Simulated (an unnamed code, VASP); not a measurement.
SnO2 in VASP and in the unnamed code

The input INCAR:

```
SYSTEM = SnO2
ALGO = Normal
EDIFF = 1E-6
ENCUT = 520
GGA = PE
ISIF = 2
ISMEAR = 0
LASPH = .True.
LCHARG = .False.
LREAL = .False.
LWAVE = .False.
NBANDS = 35
NELM = 60
PREC = Accurate
SIGMA = 0.05
```

File KPOINTS:

```
k-points
0
Gamma
  8 8 10
  0 0 0
```

File POSCAR:

```
SnO2
1.0
    4.7380000000      0.0000000000      0.0000000000
    0.0000000000      4.7380000000      0.0000000000
    0.0000000000      0.0000000000      3.1865000000
Sn O
2 4
Direct
    0.0000000000      0.0000000000      0.0000000000
    0.5000000000      0.5000000000      0.5000000000
    0.3071000000      0.3071000000      0.0000000000
    0.1929000000      0.8071000000      0.5000000000
    0.6929000000      0.6929000000      0.0000000000
    0.8071000000      0.1929000000      0.5000000000
```

Input for the unnamed code:

```yaml
crystal:
  lattice:
    - [4.738, 0.0, 0.0]
    - [0.0, 4.738, 0.0]
    - [0.0, 0.0, 3.1865]
  atoms:
    - { symbol: Sn, position: [0.0, 0.0, 0.0] }
    - { symbol: Sn, position: [0.5, 0.5, 0.5] }
    - { symbol: O, position: [0.3071, 0.3071, 0.0] }
    - { symbol: O, position: [0.1929, 0.8071, 0.5] }
    - { symbol: O, position: [0.6929, 0.6929, 0.0] }
    - { symbol: O, position: [0.8071, 0.1929, 0.5] }
basis:
  ecutwfc: 420
  fft_grid_basis: typed
kpoints:
  mp_grid: { grid: [8, 8, 10] }
hamiltonian:
  xc: pbe
  pseudopotentials: { kind: paw }
scf:
  occupations: { method: gaussian, width: 0.05 }
output:
  forces: true
  stress: true
  eigenvalues: true
  bader: true
  write_density: true
  volumetric_format: npy
  elf: true
```

Alike in both runs: task single point; functional PBE; k mesh 8 × 8 × 10; occupations gaussian, width 0.05 eV; no spin polarisation.

|  | VASP | unnamed code |
| --- | --- | --- |
| version | VASP 6.6.1 | unnamed code |
| potentials or method | VASP PAW PBE potentials, release 64 (Sn_d, O) | scalar-relativistic, plane waves, PAW |
| plane-wave cutoff (eV) | 520 | 420 |
| valence electrons in the cell | 52 | 52 |

```csv
,VASP,unnamed code,unnamed code less VASP
gap on the k mesh at the Fermi level (eV),1.27,1.28,+0.010
pressure (GPa),11.8,11.1,-0.72
"traceless stress, the component that is largest in VASP (GPa)",2.20,1.96,-0.236
rms of the force components (eV/Å),0.139,0.130,-0.0090
```

Atom by atom the forces differ by 0.009 eV/Å (rms over components).

Run times:

|  | VASP | unnamed code |
| --- | --- | --- |
| wall time | not given | 89 s |
| run on | 1 core | 1 thread |
| processor | Intel Xeon (Emerald Rapids) | Arm Neoverse N1 |
| launch command | `mpirun -np 1 vasp_std > vasp.out` | `dft run input.yaml --threads 1 --pin off --max-ram 3072MiB --backend cpu --events-out ev --progress --plain --runs-dir out` |

Each run was timed once on a shared host, so it is rough. A time includes anything else that the run computed. The unnamed code was a development build. These times show the scale of the cost.
